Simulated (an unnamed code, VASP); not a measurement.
## One calculation of CsPbI2Br, two programs

```
CELL_PARAMETERS angstrom
6.36512 0.00000 0.00000
0.00000 6.36512 0.00000
0.00000 0.00000 5.92424
ATOMIC_POSITIONS crystal
Cs 0.50000 0.50000 0.50000
Pb 0.00000 0.00000 0.00000
I 0.00000 0.50000 0.00000
I 0.50000 0.00000 0.00000
Br 0.00000 0.00000 0.50000
```

Alike in both runs: task single point; functional r2SCAN; k mesh 4 × 4 × 4; no spin polarisation.

|  | VASP | unnamed code |
| --- | --- | --- |
| version | VASP 6.6.1 | unnamed code |
| potentials or method | VASP PAW PBE potentials, release 64 (Cs_sv, Pb_d, I, Br) | plane waves, PAW |
| plane-wave cutoff (eV) | 520 | 500 |
| occupations | gaussian, width 0.01 eV | fixed |
| valence electrons in the cell | 44 | 64 |

|  | VASP | unnamed code | unnamed code less VASP |
| --- | --- | --- | --- |
| gap on the k mesh at the Fermi level (eV) | 1.75 | 1.75 | -0.006 |
| pressure (GPa) | 0.0 | 0.0 | 0.00 |

VASP's potentials were made for PBE, not for r2SCAN. VASP's potentials hold 44 valence electrons a cell and the unnamed code's 64, so a difference there can come from the potentials and not from the codes.

Spin-orbit coupling is off throughout.

Run times:

- unnamed code: 8.9 s of wall time on 4 threads of an Arm Neoverse V1, started by `dft run input.yaml --threads 4 --pin off --max-ram 4608MiB --backend cpu --events-out ev --progress --plain --runs-dir out`.

Each time is that of a single run on a shared host, so it is rough. A time includes anything else that the run computed. The unnamed code was a development build.
